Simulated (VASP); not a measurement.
Write the native input for VASP 6.6.1 that does the following.

```yaml
Task: single point
Functional: PBE
Potentials_or_basis: VASP PAW PBE potentials, release 64 (Hg)
Cutoff: 520 eV
k_mesh: 6 × 6 × 1
Occupations: gaussian, width 0.1 eV
Spin: no spin polarisation
Dipole_correction: yes
Further_INCAR_settings: ALGO = Normal; EDIFF = 1e-07; NBANDS = 19
```

The structure of Hg lies in POSCAR:

```
Hg
1.0
    3.2736484113      0.0000000000      0.0000000000
    0.0000000000      3.2736484113      0.0000000000
    0.0000000000      0.0000000000     29.8274497600
Hg
2
Direct
    0.5000000000      0.5000000000      0.2432406480
    0.5000000000      0.5000000000      0.3602303207
```

The cell was generated, and may not be a known phase.

These files were run (other wordings do the same):

INCAR

```
PREC = Accurate ; ENCUT = 520
EDIFF = 1E-7 ; ISMEAR = 0
SIGMA = 0.1 ; LREAL = F
LASPH = T ; NELM = 80
ALGO = Normal ; ISIF = 2
LWAVE = F ; LCHARG = F
LDIPOL = T ; IDIPOL = 3
DIPOL = 0.5 0.5 0.302 ; GGA = PE
NBANDS = 19
```

KPOINTS

```
regular mesh
0
Gamma
  6 6 1
```

Potentials or basis: VASP PAW PBE potentials, release 64 (Hg).

Launch:

```console
$ cat potpaw_PBE.64/Hg/POTCAR > POTCAR
$ mpirun -np 1 vasp_std > vasp.out
```

It gave:

```yaml
Largest_force: 0.017 eV/Å
Band_gap_on_the_k_mesh: zero (bands 12 and 13 overlap by 1.17 eV)
```

Caveat: spin-orbit coupling is left out, which moves the levels of the heavy elements.

It took 35 s on 1 thread of Intel(R) Xeon(R) 6975P-C (Granite Rapids), on a shared host, peak memory 0.36 GiB.
